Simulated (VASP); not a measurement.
# Ge (Fd-3m) in VASP: single point with PBEsol

Aim: the single point of Ge with PBEsol.

Program: VASP 6.6.1. These are calculated values, not measurements. Logs are shortened: lines on timing, memory, paths and dates and some standing lists are left out, and cuts for length are marked.

## (1) The cell of the first run

It takes space group Fd-3m (No. 227, cubic). Conventional cell: a = 5.676 Å, b = 5.676 Å, c = 5.676 Å, α = 90.00°, β = 90.00°, γ = 90.00°. Within 3.2 Å of Ge (site symmetry -43m) lie 4 Ge at 2.46 Å.

## (2) Single point, PBEsol

File INCAR:

```
ALGO     = Normal         # electronic algorithm
EDIFF    = 1E-6           # SCF threshold, eV
ENCUT    = 500            # plane-wave cutoff, eV
GGA      = PS             # functional
GGA_COMPAT= False        
ISIF     = 2              # what is computed and relaxed
ISMEAR   = 0              # smearing method
LASPH    = True           # aspherical terms in the spheres
LCHARG   = False          # write CHGCAR
LREAL    = False          # projectors in reciprocal space
LWAVE    = False          # write WAVECAR
NBANDS   = 21             # bands
NELM     = 120            # most SCF steps
PREC     = Accurate       # precision mode
SIGMA    = 0.1            # smearing width, eV
```

File KPOINTS:

```
k-points
0
Gamma
  12 12 12
```

File POSCAR:

```
Ge
1.0
    0.0000000000      2.8378824547      2.8378824547
    2.8378824547      0.0000000000      2.8378824547
    2.8378824547      2.8378824547      0.0000000000
Ge
2
Direct
    0.0000000000      0.0000000000      0.0000000000
    0.2500000000      0.2500000000      0.2500000000
```

Potentials or basis: VASP PAW PBE potentials, release 64 (Ge_d).

Started as:

```
$ cat potpaw_PBE.64/Ge_d/POTCAR > POTCAR
$ mpirun -np 1 vasp_std > vasp.out
```

OUTCAR:

```text
EDIFF = 1E-6
   ENCUT = 500
   GGA = PS
   ISIF = 2
   ISMEAR = 0
   LASPH = True
   LREAL = False
   NELM = 120
   PREC = Accurate

 ion  position               nearest neighbor table
   1  0.000  0.000  0.000-   2 2.46   2 2.46   2 2.46   2 2.46
   2  0.250  0.250  0.250-   1 2.46   1 2.46   1 2.46   1 2.46

  LATTYP: Found a face centered cubic cell.
 ALAT       =     5.6757649094

  Lattice vectors:

 A1 = (   0.0000000000,   2.8378824547,   2.8378824547)
 A2 = (   2.8378824547,   0.0000000000,   2.8378824547)
 A3 = (   2.8378824547,   2.8378824547,   0.0000000000)

Analysis of symmetry for initial positions (statically):
=====================================================================
 Subroutine PRICEL returns:
 Original cell was already a primitive cell.

 Routine SETGRP: Setting up the symmetry group for a
 face centered cubic supercell.

 Subroutine GETGRP returns: Found 48 space group operations
 (whereof 24 operations were pure point group operations)
 out of a pool of 48 trial point group operations.

The static configuration has the point symmetry T_d .
 The point group associated with its full space group is O_h .

Analysis of symmetry for dynamics (positions and initial velocities):
=====================================================================
 Subroutine PRICEL returns:
 Original cell was already a primitive cell.

 Routine SETGRP: Setting up the symmetry group for a
 face centered cubic supercell.

 Subroutine GETGRP returns: Found 48 space group operations
 (whereof 24 operations were pure point group operations)
 out of a pool of 48 trial point group operations.

The dynamic configuration has the point symmetry T_d .
 The point group associated with its full space group is O_h .

 Subroutine INISYM returns: Found 48 space group operations
 (whereof 24 operations are pure point group operations),
 and found     1 'primitive' translations

----------------------------------------------------------------------------------------

                                     Primitive cell

  volume of cell :      45.7102

  direct lattice vectors                    reciprocal lattice vectors
     0.000000000  2.837882455  2.837882455    -0.176187706  0.176187706  0.176187706
     2.837882455  0.000000000  2.837882455     0.176187706 -0.176187706  0.176187706
     2.837882455  2.837882455  0.000000000     0.176187706  0.176187706 -0.176187706

  length of vectors
     4.013371856  4.013371856  4.013371856     0.305166059  0.305166059  0.305166059

  position of ions in fractional coordinates (direct lattice)
     0.000000000  0.000000000  0.000000000
     0.250000000  0.250000000  0.250000000

  ion indices of the primitive-cell ions
   primitive index   ion index
                 1           1
                 2           2

----------------------------------------------------------------------------------------

 KPOINTS: k-points

Automatic generation of k-mesh.
 Grid dimensions read from file:
 generate k-points for:   12   12   12

 Generating k-lattice:

  Cartesian coordinates                     Fractional coordinates (reciprocal lattice)
    -0.014682309  0.014682309  0.014682309     0.083333333  0.000000000  0.000000000
     0.014682309 -0.014682309  0.014682309     0.000000000  0.083333333  0.000000000
     0.014682309  0.014682309 -0.014682309     0.000000000  0.000000000  0.083333333

  Length of vectors
     0.025430505  0.025430505  0.025430505

  Shift w.r.t. Gamma in fractional coordinates (k-lattice)
     0.000000000  0.000000000  0.000000000

 Subroutine IBZKPT returns following result:
 ===========================================

 Found     72 irreducible k-points:

 Following reciprocal coordinates:
            Coordinates               Weight
  0.000000  0.000000  0.000000      1.000000
  0.083333  0.000000  0.000000      8.000000
  0.166667  0.000000  0.000000      8.000000
  0.250000  0.000000  0.000000      8.000000
  0.333333  0.000000  0.000000      8.000000
  0.416667  0.000000  0.000000      8.000000
[... 16 lines left out ...]
  0.500000  0.166667  0.000000     24.000000
 -0.416667  0.166667  0.000000     24.000000
 [... further k-points ...]
   k-points           NKPTS =     72   k-points in BZ     NKDIM =     72   number of bands    NBANDS=     21
   number of dos      NEDOS =    301   number of ions     NIONS =      2
   total plane-waves  NPLWV =  27000
   dimension x,y,z NGX =    30 NGY =   30 NGZ =   30
   dimension x,y,z NGXF=    60 NGYF=   60 NGZF=   60
   ions per type =               2
   NGX,Y,Z   is equivalent  to a cutoff of  12.43, 12.43, 12.43 a.u.
   NGXF,Y,Z  is equivalent  to a cutoff of  24.85, 24.85, 24.85 a.u.
 SYSTEM =  unknown system
   PREC   = accura    normal or accurate (medium, high low for compatibility)
   ISTART =      0    job   : 0-new  1-cont  2-samecut
   ICHARG =      2    charge: 1-file 2-atom 10-const
   ISPIN  =      1    spin polarized calculation?
   LNONCOLLINEAR =      F non collinear calculations
   LSORBIT =      F    spin-orbit coupling
   LASPH  =      T    aspherical Exc in radial PAW
   ENCUT  =  500.0 eV  36.75 Ry    6.06 a.u.   7.32  7.32  7.32*2*pi/ulx,y,z
   NELM   =    120;   NELMIN=  2; NELMDL= -5     # of ELM steps
   EDIFF  = 0.1E-05   stopping-criterion for ELM
   LREAL  =      F    real-space projection
   EDIFFG = 0.1E-04   stopping-criterion for IOM
   NSW    =      0    number of steps for IOM
   IBRION =     -1    ionic relax: 0-MD 1-quasi-New 2-CG
   NFREE  =      0    steps in history (QN), initial steepest desc. (CG)
   ISIF   =      2    stress and relaxation
   ISYM   =      2    0-nonsym 1-usesym 2-fastsym
   POTIM  = 0.5000    time-step for ionic-motion
   TEBEG  =    0.0;   TEEND  =   0.0 temperature during run
   PSTRESS=    0.0 pullay stress
   NELECT =      28.0000    total number of electrons
   NUPDOWN=      -1.0000    fix difference up-down
   EMIN   =  10.00;   EMAX   =-10.00  energy-range for DOS
   EFERMI =   0.00;   METHOD = LEGACY
   ISMEAR =     0;   SIGMA  =   0.10  broadening in eV -4-tet -1-fermi 0-gaus
   EFERMI_NEDOS =   21; number of points for ismear=-14 and -15
   IALGO  =     38    algorithm
   IMIX   =      4    mixing-type and parameters
     AMIX     =   0.40;   BMIX     =  1.00
     AMIX_MAG =   1.60;   BMIX_MAG =  1.00
  volume/ion in A,a.u.               =      22.86       154.23
  Fermi-wavevector in a.u.,A,eV,Ry     =   1.390347  2.627374 26.300931  1.933064
  Thomas-Fermi vector in A             =   2.514290
   LORBIT       =      0    0 simple, 1 ext, 2 COOP (PROOUT), +10 PAW based schemes
   GGA     = PS    functional components
   LHFCALC =     F    Hartree Fock is set to
   AEXX    =    0.0000 exact exchange contribution
   IVDW    =     0    specifies the selected vdW correction
   LEPSILON=     F    determine dielectric tensor
   LRPA    =     F    only Hartree local field effects (RPA)
 non-spin polarized calculation
 Gauss-broadening in eV      SIGMA  =   0.10
  energy-cutoff  :      500.00
  volume of cell :       45.71
 maximum number of plane-waves:      1211
 NGX is ok and might be reduce to    30

 number of electron      28.0000014 magnetization

 Free energy of the ion-electron system (eV)
  ---------------------------------------------------
  ext. energy  EPLUGINS =         0.00000000
  ---------------------------------------------------
  free energy    TOTEN  =        -9.87352231 eV

  energy without entropy =       -9.87327056  energy(sigma->0) =       -9.87339643

 E-fermi :   4.7779     XC(G=0): -10.0839

 val. band max:        4.7691119827   @ k =   0.0000   0.0000   0.0000
 cond. band min:       4.8629445746   @ k =   0.5000   0.0000   0.0000
 fundamental gap:      0.0938325918
 Fermi energy:         4.7778646689

 k-point     1 :       0.0000    0.0000    0.0000
  band No.  band energies     occupation
      1     -19.9800      2.00000
      2     -19.9800      2.00000
      3     -19.9800      2.00000
      4     -19.9440      2.00000
      5     -19.9440      2.00000
      6     -19.7371      2.00000
[... 13 lines left out ...]
     20      14.2239      0.00000
     21      14.2239      0.00000

 k-point     2 :       0.0833    0.0000    0.0000
  band No.  band energies     occupation
      1     -19.9841      2.00000
      2     -19.9841      2.00000
      3     -19.9788      2.00000
      4     -19.9384      2.00000
      5     -19.9384      2.00000
      6     -19.7438      2.00000
[... 13 lines left out ...]
     20      13.6288      0.00000
     21      13.6288      0.00000

 k-point     3 :       0.1667    0.0000    0.0000
  band No.  band energies     occupation
      1     -19.9916      2.00000
      2     -19.9916      2.00000
      3     -19.9757      2.00000
      4     -19.9270      2.00000
      5     -19.9270      2.00000
      6     -19.7539      2.00000
[... 13 lines left out ...]
     20      13.0605      0.00000
     21      13.0605      0.00000

 k-point     4 :       0.2500    0.0000    0.0000
  band No.  band energies     occupation
      1     -19.9977      2.00000
      2     -19.9977      2.00000
      3     -19.9714      2.00000
      4     -19.9161      2.00000
      5     -19.9161      2.00000
      6     -19.7625      2.00000
[... 13 lines left out ...]
     20      13.0367      0.00000
     21      13.0367      0.00000

 k-point     5 :       0.3333    0.0000    0.0000
  band No.  band energies     occupation
      1     -20.0016      2.00000
      2     -20.0016      2.00000
      3     -19.9670      2.00000
      4     -19.9083      2.00000
      5     -19.9083      2.00000
      6     -19.7680      2.00000
[... 13 lines left out ...]
     20      13.6737      0.00000
     21      13.6737      0.00000
[... 382 lines left out ...]
     20      14.3290      0.00000
     21      14.9926      0.00000

 k-point    22 :       0.4167    0.1667    0.0000
  band No.  band energies     occupation
      1     -20.0163      2.00000
      2     -20.0039      2.00000
      3     -19.9568      2.00000
      4     -19.8985      2.00000
      5     -19.8782      2.00000
      6     -19.8138      2.00000
[... 13 lines left out ...]
     20      14.8579      0.00000
     21      15.8554      0.00000

 k-point    23 :       0.5000    0.1667    0.0000
  band No.  band energies     occupation
      1     -20.0202      2.00000
      2     -20.0073      2.00000
      3     -19.9462      2.00000
      4     -19.8898      2.00000
      5     -19.8816      2.00000
      6     -19.8070      2.00000
[... 13 lines left out ...]
     20      15.6233      0.00000
     21      15.9125      0.00000

 k-point    24 :      -0.4167    0.1667    0.0000
  band No.  band energies     occupation
      1     -20.0204      2.00000
      2     -20.0098      2.00000
      3     -19.9406      2.00000
      4     -19.8907      2.00000
      5     -19.8836      2.00000
      6     -19.7937      2.00000
[... 13 lines left out ...]
     20      14.3692      0.00000
     21      14.9440      0.00000

 [... further k-points ...]

------------------------ aborting loop because EDIFF is reached ----------------------------------------

  FORCE on cell =-STRESS in cart. coord.  units (eV):
  Direction    XX          YY          ZZ          XY          YZ          ZX
  --------------------------------------------------------------------------------------
  -------------------------------------------------------------------------------------
  Total       -0.1380287     -0.1380287     -0.1380287     -0.0000000      0.0000000      0.0000000
  in kB       -4.8380115     -4.8380115     -4.8380115     -0.0000000      0.0000000      0.0000000
  external PRESSURE =      -4.8380115 kB  Pullay stress =       0.0000000 kB

 VOLUME and BASIS-vectors are now :
 -----------------------------------------------------------------------------
  energy-cutoff  :      500.00
  volume of cell :       45.71
      direct lattice vectors                 reciprocal lattice vectors
     0.000000000  2.837882455  2.837882455    -0.176187706  0.176187706  0.176187706
     2.837882455  0.000000000  2.837882455     0.176187706 -0.176187706  0.176187706
     2.837882455  2.837882455  0.000000000     0.176187706  0.176187706 -0.176187706

 POSITION                                       TOTAL-FORCE (eV/Angst)
 -----------------------------------------------------------------------------------
      0.00000      0.00000      0.00000         0.000000     -0.000000      0.000000
      1.41894      1.41894      1.41894        -0.000000      0.000000     -0.000000
 -----------------------------------------------------------------------------------
    total drift:                                0.000000      0.000000      0.000000

  FREE ENERGIE OF THE ION-ELECTRON SYSTEM (eV)
  ---------------------------------------------------
  free  energy   TOTEN  =        -9.8735223079 eV

  energy  without entropy=       -9.8732705608  energy(sigma->0) =       -9.87339643
```

Run time: 39 s. Hardware: 1 thread of Intel Xeon (Emerald Rapids), shared host; peak memory 0.2 GiB.

What came out:

- Free energy: -9.8735 eV
- Pressure: -0.5 GPa
- Band gap on the k mesh: zero (filled and empty bands touch)

Caveat: semilocal functionals underestimate gaps, and a narrow one can read as zero; the PAW data sets were made with another functional, which shifts forces and pressure a little.

The gap in the log of VASP goes by the Fermi energy; the results here count the filled bands.